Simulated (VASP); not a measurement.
# BN in VASP: G0W0 quasiparticle levels with PBE

Aim: the G0W0 quasiparticle levels of BN with PBE.

Program: VASP 6.6.1. These are calculated values, not measurements. Logs are shortened: lines on timing, memory, paths and dates and some standing lists are left out, and cuts for length are marked.

**1. The cell of the first run**

The cell holds a slab with vacuum, 2 atoms: a = 2.504 Å, b = 2.504 Å, c = 15.000 Å, α = 90.00°, β = 90.00°, γ = 120.00°.

**2. G0W0 quasiparticle levels, PBE**

Contents of POSCAR:

```
BN
1.0
    2.5040000000      0.0000000000      0.0000000000
   -1.2520000000      2.1685276111      0.0000000000
    0.0000000000      0.0000000000     15.0000000000
B N
1 1
Direct
    0.3333333333      0.6666666667      0.5000000000
    0.6666666667      0.3333333333      0.5000000000
```

Contents of INCAR.step1:

```
  PREC = Accurate
  ENCUT = 500
  EDIFF = 1E-8
  ISMEAR = 0
  SIGMA = 0.01
  LREAL = F
  LASPH = T
  NELM = 60
  ALGO = Normal
  LWAVE = T
  LCHARG = F
  GGA = PE
```

Contents of INCAR.step2:

```
  PREC = Accurate
  ENCUT = 500
  EDIFF = 1E-8
  ISMEAR = 0
  SIGMA = 0.01
  LREAL = F
  LASPH = T
  NELM = 1
  ALGO = Exact
  LWAVE = T
  LCHARG = F
  GGA = PE
  NBANDS = 34
  LOPTICS = T
  ISTART = 1
```

Contents of INCAR.step3:

```
  PREC = Accurate
  ENCUT = 500
  EDIFF = 1E-8
  ISMEAR = 0
  SIGMA = 0.01
  LREAL = F
  LASPH = T
  ALGO = EVGW0
  LWAVE = F
  LCHARG = F
  GGA = PE
  NELMGW = 1
  NBANDS = 34
  ENCUTGW = 60.0
  NOMEGA = 48
  PRECFOCK = Fast
  ISTART = 1
  NBANDSGW = 12
```

Contents of KPOINTS:

```
regular mesh
0
Gamma
  6 6 1
```

Potentials or basis: VASP PAW PBE potentials, release 64 (B_GW, N_GW).

Run with:

```console
$ cat potpaw_PBE.64/B_GW/POTCAR potpaw_PBE.64/N_GW/POTCAR > POTCAR
$ cp INCAR.step1 INCAR
$ mpirun -np 1 vasp_std > vasp.out
$ cp INCAR.step2 INCAR
$ mpirun -np 1 vasp_std > vasp.out
$ cp INCAR.step3 INCAR
$ mpirun -np 1 vasp_std > vasp.out
```

OUTCAR:

```text
PREC = Accurate
   ENCUT = 500
   EDIFF = 1E-8
   ISMEAR = 0
   LREAL = F
   LASPH = T
   GGA = PE
   NELMGW = 1
   ENCUTGW = 60.0
   PRECFOCK = Fast
   ISTART = 1

 ion  position               nearest neighbor table
   1  0.333  0.667  0.500-   2 1.45   2 1.45   2 1.45
   2  0.667  0.333  0.500-   1 1.45   1 1.45   1 1.45

  LATTYP: Found a hexagonal cell.
 ALAT       =     2.5040000000
 C/A-ratio  =     5.9904153355

  Lattice vectors:

 A1 = (   2.5040000000,   0.0000000000,   0.0000000000)
 A2 = (  -1.2520000000,   2.1685276111,   0.0000000000)
 A3 = (   0.0000000000,   0.0000000000,  15.0000000000)

Analysis of symmetry for initial positions (statically):
=====================================================================
 Subroutine PRICEL returns:
 Original cell was already a primitive cell.

 Routine SETGRP: Setting up the symmetry group for a
 hexagonal supercell.

 Subroutine GETGRP returns: Found 12 space group operations
 (whereof 12 operations were pure point group operations)
 out of a pool of 24 trial point group operations.

The static configuration has the point symmetry D_3h.

Analysis of symmetry for dynamics (positions and initial velocities):
=====================================================================
 Subroutine PRICEL returns:
 Original cell was already a primitive cell.

 Routine SETGRP: Setting up the symmetry group for a
 hexagonal supercell.

 Subroutine GETGRP returns: Found 12 space group operations
 (whereof 12 operations were pure point group operations)
 out of a pool of 24 trial point group operations.

The dynamic configuration has the point symmetry D_3h.

 Subroutine INISYM returns: Found 12 space group operations
 (whereof 12 operations are pure point group operations),
 and found     1 'primitive' translations

[... 68 lines left out ...]
   ISTART =      1    job   : 0-new  1-cont  2-samecut
   ICHARG =      0    charge: 1-file 2-atom 10-const
   ISPIN  =      1    spin polarized calculation?
   LNONCOLLINEAR =      F non collinear calculations
   LSORBIT =      F    spin-orbit coupling
   LASPH  =      T    aspherical Exc in radial PAW
   ENCUT  =  500.0 eV  36.75 Ry    6.06 a.u.   4.57  4.57 27.35*2*pi/ulx,y,z
   NELM   =     60;   NELMIN=  2; NELMDL=  0     # of ELM steps
   EDIFF  = 0.1E-07   stopping-criterion for ELM
   LREAL  =      F    real-space projection
   EDIFFG = 0.1E-06   stopping-criterion for IOM
   NSW    =      0    number of steps for IOM
   IBRION =     -1    ionic relax: 0-MD 1-quasi-New 2-CG
   NFREE  =      0    steps in history (QN), initial steepest desc. (CG)
   ISIF   =      0    stress and relaxation
   ISYM   =      3    0-nonsym 1-usesym 2-fastsym
   POTIM  = 0.5000    time-step for ionic-motion
   TEBEG  =    0.0;   TEEND  =   0.0 temperature during run
   PSTRESS=    0.0 pullay stress
   NELECT =       8.0000    total number of electrons
   NUPDOWN=      -1.0000    fix difference up-down
   EMIN   =  10.00;   EMAX   =-10.00  energy-range for DOS
   EFERMI =   0.00;   METHOD = LEGACY
   ISMEAR =     0;   SIGMA  =   0.01  broadening in eV -4-tet -1-fermi 0-gaus
   EFERMI_NEDOS =   21; number of points for ismear=-14 and -15
   IALGO  =     38    algorithm
   IMIX   =      4    mixing-type and parameters
     AMIX     =   0.40;   BMIX     =  1.00
     AMIX_MAG =   1.60;   BMIX_MAG =  1.00
  volume/ion in A,a.u.               =      40.72       274.83
  Fermi-wavevector in a.u.,A,eV,Ry     =   0.755338  1.427382  7.762606  0.570535
  Thomas-Fermi vector in A             =   1.853210
   LORBIT       =      0    0 simple, 1 ext, 2 COOP (PROOUT), +10 PAW based schemes
   GGA     = PE    functional components
   LHFCALC =     T    Hartree Fock is set to
   PRECFOCK=fast      Normal, Fast or Accurate (Low or Medium for compatibility)
   ENCUT4O =  -1.0   cutoff for four orbital integrals eV
   NKREDX  =     1    reduce k-point grid by
   NKREDY  =     1    reduce k-point grid by
   NKREDZ  =     1    reduce k-point grid by
   AEXX    =    1.0000 exact exchange contribution
   HFSCREEN=    0.0000 screening length (either q_TF or 0.3 A-1)
   HFSCREENC=   0.0000 screening length for correlation (either q_TF or 0.3 A-1)
   ENCUTFOCK=  -1.0 apply spherical cutoff to Coloumb kernel
   IVDW    =     0    specifies the selected vdW correction
   LEPSILON=     F    determine dielectric tensor
   LRPA    =     F    only Hartree local field effects (RPA)
   LRPAFORCE           =     F    calculate RPA forces
   ENCUTGW             =  60.0    cutoff for response function in eV
   ENCUTGWSOFT         =  48.0    soft cutoff for Coulomb kernel in GW response function in eV
   ENCUTLF             =  -1.0    cutoff for local field effects
   NELMGW              =     1    number of iterations in solving QP/BSE equation
   NELMHF              =     1    number of iterations in the inner HF iteration
   NKREDLFX            =     1    NKREDLFY  =   1   NKREDLFZ  =   1
 non-spin polarized calculation
 Gauss-broadening in eV      SIGMA  =   0.01
  energy-cutoff  :      500.00
  volume of cell :       81.45
 maximum number of plane-waves:      2110
  NGX = 12; NGY = 12; NGZ = 72
   NGX =  9   NGY =  9   NGZ = 55
 maximum number of plane-waves:        97
 NGX is ok and might be reduce to    10

 QP shifts <psi_nk| G(iteration)W_0 |psi_nk>: iteration 1
 for sc-GW calculations column KS-energies equals QP-energies in previous step
 and V_xc(KS)=  KS-energies - (<T + V_ion + V_H > + <T+V_H+V_ion>^1  + <V_x>^1)

 k-point   1 :       0.0000    0.0000    0.0000
  band No.  KS-energies  QP-energies   sigma(KS)   V_xc(KS)     V^pw_x(r,r')   Z            occupation Imag(sigma)

      1     -21.6806     -23.8239     -18.9836     -16.1093     -26.7403       0.7457       2.0000       1.2759
      2      -9.2544     -10.6680     -14.9693     -13.0417     -18.5591       0.7333       2.0000       0.1765
      3      -5.3496      -6.1962     -19.2149     -18.1757     -22.6357       0.8147       2.0000       0.0656
      4      -5.3496      -6.1962     -19.2149     -18.1757     -22.6357       0.8147       2.0000       0.0656
      5       0.6705       1.3587      -2.8239      -3.5878      -1.2531       0.9008       0.0000      -0.0385
      6       1.6753       2.0302      -1.8046      -2.1907      -0.6965       0.9192       0.0000      -0.0321
      7       2.2021       1.9745      -1.1032      -0.8611      -0.3271       0.9401       0.0000      -0.0236
      8       4.0192       4.2424      -1.9615      -2.2045      -0.8947       0.9185       0.0000      -0.0339
      9       4.6582       4.9062      -2.2769      -2.5478      -1.0656       0.9155       0.0000      -0.0344
     10       7.4106       8.5373      -4.6405      -5.9528      -2.6968       0.8586       0.0000      -0.1171
     11       7.5948      10.9288     -10.2443     -14.2770      -7.2292       0.8267       0.0000      -0.0731
     12       7.5948      10.9288     -10.2443     -14.2770      -7.2292       0.8267       0.0000      -0.0731
[... 84 lines left out ...]
      1     -18.0128     -20.4505     -20.3492     -17.6384     -27.1712       0.8992       2.0000       1.1059
      2     -11.9226     -13.2261     -17.3651     -15.5959     -22.0008       0.7368       2.0000       0.1828
      3     -11.1795     -12.6607     -17.8751     -15.8937     -22.5238       0.7475       2.0000       0.1436
      4      -4.0069      -4.7336     -17.3150     -16.4137     -19.8604       0.8063       2.0000       0.0594
      5       0.6945       2.9464      -8.1417     -10.8678      -5.4653       0.8261       0.0000      -0.0618
      6       8.3723       9.9923      -4.9709      -6.8159      -2.4704       0.8781       0.0000      -0.1719
      7       9.3618      11.3441      -7.6036     -10.1050      -4.3402       0.7925       0.0000      -0.2191
      8      10.6313      12.0798      -4.8467      -6.5482      -2.4616       0.8513       0.0000      -0.1431
      9      11.1518      12.0845      -2.7008      -3.7494      -0.9026       0.8895       0.0000      -0.1332
     10      11.9953      12.5602      -1.9508      -2.5762      -0.4911       0.9032       0.0000      -0.1223
     11      12.4085      12.6479      -1.3856      -1.6472      -0.1593       0.9147       0.0000      -0.0981
     12      12.4844      12.4469      -1.4538      -1.4134      -0.5078       0.9271       0.0000      -0.0536
```

OUTCAR.step1:

```text
PREC = Accurate
   ENCUT = 500
   EDIFF = 1E-8
   ISMEAR = 0
   LREAL = F
   LASPH = T
[... 277 lines left out ...]
 -----------------------------------------------------------------------------------
     -0.00000      1.44569      7.50000         0.000000     -0.000000      0.000000
      1.25200      0.72284      7.50000        -0.000000      0.000000      0.000000
 -----------------------------------------------------------------------------------
    total drift:                               -0.000002      0.000001      0.000000

  FREE ENERGIE OF THE ION-ELECTRON SYSTEM (eV)
  ---------------------------------------------------
  free  energy   TOTEN  =       -17.6190171660 eV

  energy  without entropy=      -17.6190171660  energy(sigma->0) =      -17.61901717
```

OUTCAR.step2:

```text
PREC = Accurate
   ENCUT = 500
   EDIFF = 1E-8
   ISMEAR = 0
   LREAL = F
[... 669 lines left out ...]
     0.00000     1.84862     1.84862     1.36516    -0.00000    -0.00000    -0.00000
     0.66197     1.85625     1.85625     1.36613    -0.00000    -0.00000    -0.00000
     1.32394     1.88069     1.88069     1.36911    -0.00000    -0.00000    -0.00000
     1.98591     1.92665     1.92665     1.37420    -0.00000    -0.00000    -0.00000
     2.64788     2.00556     2.00556     1.38164    -0.00000    -0.00000    -0.00000
     3.30985     2.14736     2.14736     1.39174    -0.00000    -0.00000    -0.00000
[... 92 lines left out ...]
    64.87307     0.97140     0.97140     0.97506    -0.00000    -0.00000     0.00000
    65.53504     0.97204     0.97204     0.97564    -0.00000    -0.00000     0.00000
```

It took 2.9 min on 1 thread of Intel Xeon 6975P-C (Granite Rapids), shared host; peak memory 0.88 GiB.

What came out:

```yaml
Quasiparticle_gap: 6.09 eV
Least_direct_quasiparticle_gap: 7.55 eV
Band_gap_of_the_starting_levels_on_the_mesh: 4.68 eV
Least_direct_gap_of_the_starting_levels_on_the_mesh: 4.70 eV
```

Caveat: the k points lie up to 0.48 Å⁻¹ apart; bands, screening cutoff and mesh are small and nothing is extrapolated, so the quasiparticle values aren't converged.
